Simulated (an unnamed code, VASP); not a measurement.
One calculation of LiBeS3, two programs

```
CELL_PARAMETERS angstrom
4.65773 0.00000 0.00000
0.00000 4.65773 0.00000
0.00000 0.00000 4.17442
ATOMIC_POSITIONS crystal
Li 0.50000 0.50000 0.22139
Be 0.00000 0.00000 0.01179
S 0.00000 0.50000 0.10713
S 0.50000 0.00000 0.10713
S 0.00000 0.00000 0.51731
```

Alike in both runs: functional PBE; k mesh 4 × 4 × 4; occupations gaussian, width 0.1 eV; no spin polarisation.

The unnamed code relaxed the structure, and its values are those at the end. VASP's run is a single point on that final structure, the one shown.

|  | VASP | unnamed code |
| --- | --- | --- |
| version | VASP 6.6.1 | unnamed code |
| potentials or method | VASP PAW PBE potentials, release 64 (Li_sv, Be, S) | scalar-relativistic, plane waves, PAW |
| plane-wave cutoff (eV) | 520 | 420 |
| valence electrons in the cell | 23 | 23 |

```csv
,VASP,unnamed code,unnamed code less VASP
gap on the k mesh at the Fermi level (eV),none,none,-
rms of the force components (eV/Å),0.005,0.004,-0.0002
```

A gap of «none» marks a metal or a gap that the smearing closes.

The k mesh is coarse, so the values compare programs but aren't converged. Noted on VASP's run: the cutoff is under 1.25 times that of the potentials, so the pressure is a little rough.

Time and hardware:

|  | unnamed code | VASP |
| --- | --- | --- |
| wall time | 40 s | not given |
| run on | 1 thread | 1 core |
| processor | AMD EPYC 7R43 (Zen 3) | AMD EPYC 9R45 (Zen 5) |
| launch command | `dft run input.yaml --threads 1 --pin off --max-ram 2048MiB --backend cpu --events-out ev --progress --plain --runs-dir out` | `mpirun -np 1 vasp_std > vasp.out` |

Each run was timed once on a shared host, so it is rough. The unnamed code's time covers its whole relaxation, of 15 steps. The unnamed code was a development build. These times show the scale of the cost.
